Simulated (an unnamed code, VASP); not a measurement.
**One calculation of Li2CaO2, two programs**

```
Li Ca O
1.0
     3.35970    0.00000    0.00000
    -1.67985    2.90959    0.00000
     0.00000    0.00000   10.94355
Li Ca O
4 2 4
Direct
  0.33333 0.66667 0.44198
  0.33333 0.66667 0.94198
  0.66667 0.33333 0.05802
  0.66667 0.33333 0.55802
  0.00000 0.00000 0.25000
  0.00000 0.00000 0.75000
  0.33333 0.66667 0.12187
  0.33333 0.66667 0.62187
  0.66667 0.33333 0.37813
  0.66667 0.33333 0.87813
```

Alike in both runs: task single point; functional PBE; k mesh 6 × 6 × 2; occupations gaussian, width 0.1 eV; no spin polarisation.

|  | VASP | unnamed code |
| --- | --- | --- |
| version | VASP 6.6.1 | unnamed code |
| potentials or method | VASP PAW PBE potentials, release 64 (Li_sv, Ca_sv, O) | scalar-relativistic, plane waves, PAW |
| plane-wave cutoff (eV) | 520 | 420 |
| valence electrons in the cell | 56 | 56 |

```tsv
	VASP	unnamed code	unnamed code less VASP
gap on the k mesh at the Fermi level (eV)	4.65	4.67	+0.014
least direct gap on the mesh (eV)	4.86	4.87	+0.004
rms of the force components (eV/Å)	0.011	0.002	-0.0091
```

Atom by atom the forces differ by 0.011 eV/Å (rms over components). The functional is the same, so the differences come from potentials, cutoffs and numerics.

Noted on VASP's run: the cutoff is under 1.25 times that of the potentials, so the pressure is a little rough.

Time and hardware:

|  | VASP | unnamed code |
| --- | --- | --- |
| wall time | not given | 2.5 s |
| run on | 1 core | 1 thread |
| processor | Intel Xeon 6975P-C (Granite Rapids) | Arm Neoverse V2 |
| launch command | `mpirun -np 1 vasp_std > vasp.out` | `dft run input.yaml --threads 1 --pin off --max-ram 2048MiB --backend cpu --events-out ev --progress --plain --runs-dir out` |

Each run was timed once on a shared host, so it is rough. A time includes anything else that the run computed. The unnamed code was a development build.
